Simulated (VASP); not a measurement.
A run of VASP 6.6.1:

File INCAR:

```
PREC = Accurate ; ENCUT = 600
EDIFF = 1E-6 ; ISMEAR = 0
SIGMA = 0.05 ; LREAL = False
LASPH = True ; NELM = 200
ALGO = Normal ; ISIF = 2
LWAVE = False ; LCHARG = True
ISPIN = 2 ; MAGMOM = 0 0 0 0
LORBIT = 11 ; NUPDOWN = 0.0
LMAXMIX = 4 ; LDAU = True
LDAUTYPE = 2 ; LDAUL = 2 -1
LDAUU = 1 0 ; LDAUJ = 0 0
LDAUPRINT = 1 ; GGA = CA
LELF = True ; LVHAR = True
NBANDS = 29 ; GGA_COMPAT = False
```

The input KPOINTS:

```
Automatic mesh
0
Gamma
  7 7 7
```

The input POSCAR:

```
CrN
1.0
    2.8962474700      0.0000000000      0.0000000000
   -1.4481237300      2.5082238800      2.8265940400
    0.0000000000      0.0000000000      5.6531880800
Cr N
2 2
Direct
    0.0000000000      0.0000000000      0.0000000000
    0.0000000000      0.0000000000      0.5000000000
    0.6666666667      0.3333333333      0.0833333333
    0.6666666667      0.3333333333      0.5833333333
```

Potentials or basis: VASP PAW LDA potentials, release 64 (Cr_pv, N).

Run with:

```sh
$ cat potpaw_LDA.64/Cr_pv/POTCAR potpaw_LDA.64/N/POTCAR > POTCAR
$ mpirun -np 1 vasp_std > vasp.out
```

Hardware: 1 thread of Oxide Virtual Turin-like Processor, with other jobs on the host.

Task: How long does it take, and how much memory?

Result: It took 6.4 min on 1 thread of Oxide Virtual Turin-like Processor, on a shared host, peak memory 0.23 GiB. Counts: scf iterations 15, k points 64.
